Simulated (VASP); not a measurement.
A run of VASP 6.6.1 is set up as follows.

INCAR

```
PREC = Accurate ; ENCUT = 700
EDIFF = 1E-6 ; ISMEAR = 0
SIGMA = 0.05 ; LREAL = Auto
LASPH = T ; NELM = 200
ALGO = Normal ; ISIF = 2
LWAVE = F ; LCHARG = F
ISPIN = 2 ; MAGMOM = 3.88 0 0 0 0 0 0 0.01 0 0 0.01 0 0 0.01 0 0
LORBIT = 11 ; LMAXMIX = 4
LDAU = T ; LDAUTYPE = 2
LDAUL = 2 -1 -1 ; LDAUU = 3 0 0
LDAUJ = 0 0 0 ; LDAUPRINT = 1
GGA = PS ; NBANDS = 84
GGA_COMPAT = F
```

File KPOINTS:

```
Automatic mesh
0
Gamma
  3 3 3
```

The input POSCAR:

```
Sr7CrO8
1.0
    0.0000000000      5.1613200000      5.1613200000
    5.1613200000      0.0000000000      5.1613200000
    5.1613200000      5.1613200000      0.0000000000
Cr Sr O
1 7 8
Direct
    1.0000000000      1.0000000000      1.0000000000
    1.0000000000      1.0000000000      0.5000000000
    0.0000000000      0.5000000000      0.0000000000
    0.0000000000      0.5000000000      0.5000000000
    0.5000000000      0.0000000000      0.0000000000
    0.5000000000      0.0000000000      0.5000000000
    0.5000000000      0.5000000000      0.0000000000
    0.5000000000      0.5000000000      0.5000000000
    0.2500000000      0.2500000000      0.2500000000
    0.2452790934      0.2452790934      0.7547209066
    0.2452790934      0.7547209066      0.2452790934
    0.2452790934      0.7547209066      0.7547209066
    0.7547209066      0.2452790934      0.2452790934
    0.7547209066      0.2452790934      0.7547209066
    0.7547209066      0.7547209066      0.2452790934
    0.7500000000      0.7500000000      0.7500000000
```

Potentials or basis: VASP PAW PBE potentials, release 64 (Cr_sv, Sr_sv, O).

Launch:

```console
$ cat potpaw_PBE.64/Cr_sv/POTCAR potpaw_PBE.64/Sr_sv/POTCAR potpaw_PBE.64/O/POTCAR > POTCAR
$ mpirun -np 1 vasp_std > vasp.out
```

Estimate the net moment.

4.00 μB per cell.

What does it give for the site moments?

Cr +3.54; Sr +0.00; O +0.00, -0.03 (each value once) μB.

What does it give for the band gap on the k mesh?

Zero (filled and empty bands overlap).

Predict the pressure.

-5.6 GPa.

Eigenvalues of the final occupation matrices:
```tsv
site	spin	trace	eigenvalues
site 1 d	1	3.62	0.54 0.54 0.85 0.85 0.85
site 1 d	2	0.09	0.01 0.01 0.01 0.03 0.03
```

Caveat: the cell stands under tension; the PAW data sets were made with another functional, which shifts forces and pressure a little; a cell with one magnetic atom can't hold antiferromagnetic order, which such compounds often take. The state reached can hang on the start; a lower one may exist.

Cost: the PBEsol+U single point behind this (16 atoms in its input) needed 31 min (wall time) on one MPI rank of Intel Xeon Platinum 8488C (Sapphire Rapids). The host was shared, so the time is rough.
